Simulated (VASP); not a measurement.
# BiSe4 (I4_1/amd) in VASP: single point with PBE

Aim: the single point of BiSe4 with PBE.

Everything below comes from runs of VASP 6.6.1. Logs are shortened: lines on timing, memory, paths and dates and some standing lists are left out, and cuts for length are marked.

## 1. The cell of the first run

Symmetry: I4_1/amd, No. 141, tetragonal system. The conventional cell has a = 9.317 Å, b = 9.317 Å, c = 6.475 Å, α = 90.00°, β = 90.00°, γ = 90.00°. Bi (site symmetry -4m2) has 8 Se at 3.02 to 3.14 Å within 4.0 Å. Se (site symmetry m) has 9 Se at 2.73 to 3.79 Å and 2 Bi at 3.02 to 3.14 Å within 3.8 Å.

## 2. Single point, PBE

File INCAR:

```
ALGO = Normal ; EDIFF = 1E-6
ENCUT = 500 ; GGA = PE
GGA_COMPAT = F ; ISIF = 2
ISMEAR = 0 ; LASPH = T
LCHARG = T ; LELF = T
LREAL = F ; LVHAR = T
LWAVE = F ; NBANDS = 50
NELM = 120 ; PREC = Accurate
SIGMA = 0.2
```

File KPOINTS:

```
k-points
0
Gamma
  3 3 3
```

File POSCAR:

```
BiSe4
1.0
   -4.6584402412      4.6584402412      3.2372964427
    4.6584402412     -4.6584402412      3.2372964427
    4.6584402412      4.6584402412     -3.2372964427
Bi Se
2 8
Direct
    0.7500000000      0.2500000000      0.5000000000
    0.0000000000      0.0000000000      0.0000000000
    0.6098395971      0.7867556818      0.1769160847
    0.5670764876      0.3901604029      0.1769160847
    0.6098395971      0.4329235124      0.8230839153
    0.2132443182      0.3901604029      0.8230839153
    0.1401604029      0.8170764876      0.6769160847
    0.1829235124      0.8598395971      0.3230839153
    0.1401604029      0.4632443182      0.3230839153
    0.5367556818      0.8598395971      0.6769160847
```

Potentials or basis: VASP PAW PBE potentials, release 64 (Bi_d, Se).

On the command line:

```bash
$ cat potpaw_PBE.64/Bi_d/POTCAR potpaw_PBE.64/Se/POTCAR > POTCAR
$ mpirun -np 1 vasp_std > vasp.out
```

OUTCAR:

```text
EDIFF = 1E-6
   ENCUT = 500
   GGA = PE
   ISIF = 2
   ISMEAR = 0
   LASPH = T
   LREAL = F
   NELM = 120
   PREC = Accurate

 ion  position               nearest neighbor table
   1  0.750  0.250  0.500-   9 3.02  10 3.02   7 3.02   8 3.02   6 3.14   3 3.14   4 3.14   5 3.14

   2  0.000  0.000  0.000-   3 3.02   6 3.02   4 3.02   5 3.02  10 3.14   9 3.14   8 3.14   7 3.14

   3  0.610  0.787  0.177-   6 2.73   4 2.73   2 3.02   1 3.14
   4  0.567  0.390  0.177-   5 2.73   3 2.73   2 3.02   1 3.14
   5  0.610  0.433  0.823-   4 2.73   6 2.73   2 3.02   1 3.14
   6  0.213  0.390  0.823-   3 2.73   5 2.73   2 3.02   1 3.14
   7  0.140  0.817  0.677-   8 2.73  10 2.73   1 3.02   2 3.14
   8  0.183  0.860  0.323-   7 2.73   9 2.73   1 3.02   2 3.14
   9  0.140  0.463  0.323-  10 2.73   8 2.73   1 3.02   2 3.14
  10  0.537  0.860  0.677-   9 2.73   7 2.73   1 3.02   2 3.14

  LATTYP: Found a body centered tetragonal cell.
 ALAT       =     9.3168804824
 C/A-ratio  =     0.6949314095

  Lattice vectors:

 A1 = (  -4.6584402412,   4.6584402412,   3.2372964427)
 A2 = (   4.6584402412,  -4.6584402412,   3.2372964427)
 A3 = (   4.6584402412,   4.6584402412,  -3.2372964427)

Analysis of symmetry for initial positions (statically):
=====================================================================
 Subroutine PRICEL returns:
 Original cell was already a primitive cell.

 Routine SETGRP: Setting up the symmetry group for a
 body centered tetragonal supercell.

 Subroutine GETGRP returns: Found 16 space group operations
 (whereof  8 operations were pure point group operations)
 out of a pool of 16 trial point group operations.

The static configuration has the point symmetry D_2d.
 The point group associated with its full space group is D_4h.

Analysis of symmetry for dynamics (positions and initial velocities):
=====================================================================
 Subroutine PRICEL returns:
 Original cell was already a primitive cell.

 Routine SETGRP: Setting up the symmetry group for a
 body centered tetragonal supercell.

 Subroutine GETGRP returns: Found 16 space group operations
 (whereof  8 operations were pure point group operations)
 out of a pool of 16 trial point group operations.

The dynamic configuration has the point symmetry D_2d.
 The point group associated with its full space group is D_4h.

 Subroutine INISYM returns: Found 16 space group operations
 (whereof  8 operations are pure point group operations),
 and found     1 'primitive' translations

----------------------------------------------------------------------------------------

                                     Primitive cell

  volume of cell :     281.0111

  direct lattice vectors                    reciprocal lattice vectors
    -4.658440241  4.658440241  3.237296443     0.000000000  0.107332063  0.154449865
     4.658440241 -4.658440241  3.237296443     0.107332063  0.000000000  0.154449865
     4.658440241  4.658440241 -3.237296443     0.107332063  0.107332063  0.000000000

  length of vectors
     7.340450887  7.340450887  7.340450887     0.188082250  0.188082250  0.151790459

  position of ions in fractional coordinates (direct lattice)
     0.750000000  0.250000000  0.500000000
     0.000000000  0.000000000  0.000000000
     0.609839597  0.786755682  0.176916085
     0.567076488  0.390160403  0.176916085
     0.609839597  0.432923512  0.823083915
     0.213244318  0.390160403  0.823083915
     0.140160403  0.817076488  0.676916085
     0.182923512  0.859839597  0.323083915
     0.140160403  0.463244318  0.323083915
     0.536755682  0.859839597  0.676916085

  ion indices of the primitive-cell ions
   primitive index   ion index
                 1           1
                 2           2
                 3           3
                 4           4
                 5           5
                 6           6
                 7           7
                 8           8
                 9           9
                10          10

----------------------------------------------------------------------------------------

 KPOINTS: k-points

Automatic generation of k-mesh.
 Grid dimensions read from file:
 generate k-points for:    3    3    3

 Generating k-lattice:

  Cartesian coordinates                     Fractional coordinates (reciprocal lattice)
     0.000000000  0.035777354  0.051483288     0.333333333  0.000000000 -0.000000000
     0.035777354  0.000000000  0.051483288     0.000000000  0.333333333 -0.000000000
     0.035777354  0.035777354  0.000000000     0.000000000  0.000000000  0.333333333

  Length of vectors
     0.062694083  0.062694083  0.050596820

  Shift w.r.t. Gamma in fractional coordinates (k-lattice)
     0.000000000  0.000000000  0.000000000

 Subroutine IBZKPT returns following result:
 ===========================================

 Found      6 irreducible k-points:

 Following reciprocal coordinates:
            Coordinates               Weight
  0.000000  0.000000  0.000000      1.000000
  0.333333  0.000000  0.000000      8.000000
  0.333333  0.333333  0.000000      8.000000
 -0.333333  0.333333  0.000000      4.000000
 -0.333333  0.333333  0.333333      4.000000
 -0.333333 -0.333333  0.333333      2.000000
   k-points           NKPTS =      6   k-points in BZ     NKDIM =      6   number of bands    NBANDS=     50
   number of dos      NEDOS =    301   number of ions     NIONS =     10
   total plane-waves  NPLWV = 157464
   dimension x,y,z NGX =    54 NGY =   54 NGZ =   54
   dimension x,y,z NGXF=   108 NGYF=  108 NGZF=  108
   ions per type =               2   8
   NGX,Y,Z   is equivalent  to a cutoff of  12.23, 12.23, 12.23 a.u.
   NGXF,Y,Z  is equivalent  to a cutoff of  24.46, 24.46, 24.46 a.u.
 SYSTEM =  unknown system
   PREC   = accura    normal or accurate (medium, high low for compatibility)
   ISTART =      0    job   : 0-new  1-cont  2-samecut
   ICHARG =      2    charge: 1-file 2-atom 10-const
   ISPIN  =      1    spin polarized calculation?
   LNONCOLLINEAR =      F non collinear calculations
   LSORBIT =      F    spin-orbit coupling
   LASPH  =      T    aspherical Exc in radial PAW
   ENCUT  =  500.0 eV  36.75 Ry    6.06 a.u.  13.38 13.38 13.38*2*pi/ulx,y,z
   NELM   =    120;   NELMIN=  2; NELMDL= -5     # of ELM steps
   EDIFF  = 0.1E-05   stopping-criterion for ELM
   LREAL  =      F    real-space projection
[... 7 lines left out ...]
   TEBEG  =    0.0;   TEEND  =   0.0 temperature during run
   PSTRESS=    0.0 pullay stress
   NELECT =      78.0000    total number of electrons
   NUPDOWN=      -1.0000    fix difference up-down
   EMIN   =  10.00;   EMAX   =-10.00  energy-range for DOS
   EFERMI =   0.00;   METHOD = LEGACY
   ISMEAR =     0;   SIGMA  =   0.20  broadening in eV -4-tet -1-fermi 0-gaus
   EFERMI_NEDOS =   21; number of points for ismear=-14 and -15
   IALGO  =     38    algorithm
   IMIX   =      4    mixing-type and parameters
     AMIX     =   0.40;   BMIX     =  1.00
     AMIX_MAG =   1.60;   BMIX_MAG =  1.00
  volume/ion in A,a.u.               =      28.10       189.64
  Fermi-wavevector in a.u.,A,eV,Ry     =   1.067903  2.018044 15.516317  1.140417
  Thomas-Fermi vector in A             =   2.203534
   LORBIT       =      0    0 simple, 1 ext, 2 COOP (PROOUT), +10 PAW based schemes
   GGA     = PE    functional components
   LHFCALC =     F    Hartree Fock is set to
   AEXX    =    0.0000 exact exchange contribution
   IVDW    =     0    specifies the selected vdW correction
   LEPSILON=     F    determine dielectric tensor
   LRPA    =     F    only Hartree local field effects (RPA)
 non-spin polarized calculation
 Gauss-broadening in eV      SIGMA  =   0.20
  energy-cutoff  :      500.00
  volume of cell :      281.01
 maximum number of plane-waves:      7147
 NGX is ok and might be reduce to    54

 number of electron      78.0000001 magnetization

 Free energy of the ion-electron system (eV)
  ---------------------------------------------------
  ext. energy  EPLUGINS =         0.00000000
  ---------------------------------------------------
  free energy    TOTEN  =       -32.98668833 eV

  energy without entropy =      -32.80139267  energy(sigma->0) =      -32.89404050

 E-fermi :   3.8078     XC(G=0):  -9.1928

 val. band max:        3.7941557829   @ k =   0.0000   0.0000   0.0000
 cond. band min:       3.8133318440   @ k =  -0.3333   0.3333   0.0000
 fundamental gap:      0.0191760611
 Fermi energy:         3.8077554333

 k-point     1 :       0.0000    0.0000    0.0000
  band No.  band energies     occupation
      1     -19.1858      2.00000
      2     -19.1835      2.00000
      3     -19.1814      2.00000
      4     -19.1785      2.00000
      5     -19.1778      2.00000
      6     -19.1778      2.00000
[... 42 lines left out ...]
     49       6.9054      0.00000
     50       7.0465      0.00000

 k-point     2 :       0.3333    0.0000    0.0000
  band No.  band energies     occupation
      1     -19.1849      2.00000
      2     -19.1828      2.00000
      3     -19.1816      2.00000
      4     -19.1803      2.00000
      5     -19.1780      2.00000
      6     -19.1771      2.00000
[... 42 lines left out ...]
     49       6.7911      0.00000
     50       8.0507      0.00000

 k-point     3 :       0.3333    0.3333    0.0000
  band No.  band energies     occupation
      1     -19.1838      2.00000
      2     -19.1826      2.00000
      3     -19.1823      2.00000
      4     -19.1821      2.00000
      5     -19.1771      2.00000
      6     -19.1770      2.00000
[... 42 lines left out ...]
     49       7.3093      0.00000
     50       7.3436      0.00000

 k-point     4 :      -0.3333    0.3333    0.0000
  band No.  band energies     occupation
      1     -19.1846      2.00000
      2     -19.1834      2.00000
      3     -19.1824      2.00000
      4     -19.1813      2.00000
      5     -19.1770      2.00000
      6     -19.1769      2.00000
[... 42 lines left out ...]
     49       7.3906      0.00000
     50       7.3976      0.00000

 k-point     5 :      -0.3333    0.3333    0.3333
  band No.  band energies     occupation
      1     -19.1835      2.00000
      2     -19.1830      2.00000
      3     -19.1823      2.00000
      4     -19.1817      2.00000
      5     -19.1778      2.00000
      6     -19.1768      2.00000
[... 42 lines left out ...]
     49       7.0078      0.00000
     50       7.2185      0.00000

 k-point     6 :      -0.3333   -0.3333    0.3333
  band No.  band energies     occupation
      1     -19.1840      2.00000
      2     -19.1824      2.00000
      3     -19.1816      2.00000
      4     -19.1803      2.00000
      5     -19.1780      2.00000
      6     -19.1780      2.00000
[... 42 lines left out ...]
     49       7.1595      0.00000
     50       7.1690      0.00000

------------------------ aborting loop because EDIFF is reached ----------------------------------------

  FORCE on cell =-STRESS in cart. coord.  units (eV):
  Direction    XX          YY          ZZ          XY          YZ          ZX
  --------------------------------------------------------------------------------------
  -------------------------------------------------------------------------------------
  Total       -0.2557503     -0.2557503     -0.7459325      0.0000000      0.0000000      0.0000000
  in kB       -1.4581532     -1.4581532     -4.2529139      0.0000000      0.0000000      0.0000000
  external PRESSURE =      -2.3897401 kB  Pullay stress =       0.0000000 kB

 VOLUME and BASIS-vectors are now :
 -----------------------------------------------------------------------------
  energy-cutoff  :      500.00
  volume of cell :      281.01
      direct lattice vectors                 reciprocal lattice vectors
    -4.658440241  4.658440241  3.237296443     0.000000000  0.107332063  0.154449865
     4.658440241 -4.658440241  3.237296443     0.107332063  0.000000000  0.154449865
     4.658440241  4.658440241 -3.237296443     0.107332063  0.107332063  0.000000000

 POSITION                                       TOTAL-FORCE (eV/Angst)
 -----------------------------------------------------------------------------------
      0.00000      4.65844      1.61865         0.000000      0.000000     -0.000000
      0.00000      0.00000      0.00000         0.000000      0.000000     -0.000000
      1.64831     -0.00000      3.94846        -0.015431     -0.000000      0.014108
      0.00000      1.64831      2.52613         0.000000     -0.015431     -0.014108
      3.01013      4.65844      0.71117         0.015431      0.000000      0.014108
      4.65844      3.01013     -0.71117         0.000000      0.015431     -0.014108
      6.30675     -0.00000      0.90748        -0.015431      0.000000     -0.014108
      4.65844     -1.64831      2.32981         0.000000      0.015431      0.014108
      3.01013      0.00000      0.90748         0.015431      0.000000     -0.014108
      4.65844      1.64831      2.32981        -0.000000     -0.015431      0.014108
 -----------------------------------------------------------------------------------
    total drift:                               -0.000000      0.000000      0.000000

  FREE ENERGIE OF THE ION-ELECTRON SYSTEM (eV)
  ---------------------------------------------------
  free  energy   TOTEN  =       -32.9866883268 eV

  energy  without entropy=      -32.8013926660  energy(sigma->0) =      -32.89404050
```

Wall time 3.7 min (1 thread of Intel Xeon (Emerald Rapids), shared host); peak memory 0.41 GiB.

What came out:

* Free energy: -32.9867 eV
* Pressure: -0.2 GPa
* Largest force: 0.021 eV/Å
* Band gap on the k mesh: zero (bands 39 and 40 overlap by 0.02 eV)

Forces in eV/Å, atoms in the order of the input:
```
Bi   0.000  0.000  0.000
Bi   0.000  0.000  0.000
Se  -0.015  0.000  0.014
Se   0.000 -0.015 -0.014
Se   0.015  0.000  0.014
Se   0.000  0.015 -0.014
Se  -0.015  0.000 -0.014
Se   0.000  0.015  0.014
Se   0.015  0.000 -0.014
Se   0.000 -0.015  0.014
```

Caveat: the k points lie up to 0.39 Å⁻¹ apart; spin-orbit coupling is left out, which moves the levels of the heavy elements.
